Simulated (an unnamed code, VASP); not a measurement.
**One calculation of C, two programs**

```
C
1.0
     2.46658    0.00000    0.00000
     0.00000    4.27208    0.00000
     0.00000    0.00000    8.35699
C
8
Direct
  0.50000 0.66661 0.50000
  0.00000 0.83339 0.50000
  0.50000 0.16661 0.00000
  0.00000 0.33339 0.00000
  0.00000 0.66661 0.00000
  0.50000 0.83339 0.00000
  0.00000 0.16661 0.50000
  0.50000 0.33339 0.50000
```

Change from the starting cell: strain along c alone, the other axes held, atoms relaxed: -2.0 %.

Alike in both runs: functional PBE; k mesh 14 × 8 × 4; occupations gaussian, width 0.1 eV; no spin polarisation.

The unnamed code relaxed the structure, and its values are those at the end. VASP's run is a single point on that final structure, the one shown.

|  | VASP | unnamed code |
| --- | --- | --- |
| version | VASP 6.6.1 | unnamed code |
| potentials or method | VASP PAW PBE potentials, release 64 (C) | scalar-relativistic, plane waves, PAW |
| plane-wave cutoff (eV) | 520 | 420 |
| valence electrons in the cell | 32 | 32 |

|  | VASP | unnamed code | unnamed code less VASP |
| --- | --- | --- | --- |
| gap on the k mesh at the Fermi level (eV) | 0.47 | 0.47 | 0.000 |
| least direct gap on the mesh (eV) | 0.47 | 0.47 | 0.000 |
| pressure (GPa) | 0.4 | 0.0 | -0.36 |

The unnamed code's warnings: stress scf threshold loose.

Run times:

|  | unnamed code | VASP |
| --- | --- | --- |
| wall time | 45 s | not given |
| run on | 1 thread | 1 core |
| processor | Intel Xeon at 2.5 GHz (Skylake/Cascade Lake) | AMD EPYC 9R45 (Zen 5) |
| launch command | `dft run input.yaml --threads 1 --pin off --max-ram 2560MiB --backend cpu --events-out ev --progress --plain --runs-dir out` | `mpirun -np 1 vasp_std > vasp.out` |

Each run was timed once on a shared host, so it is rough. The unnamed code's time covers its whole relaxation, of 2 steps. The unnamed code was a development build. These times show the scale of the cost.
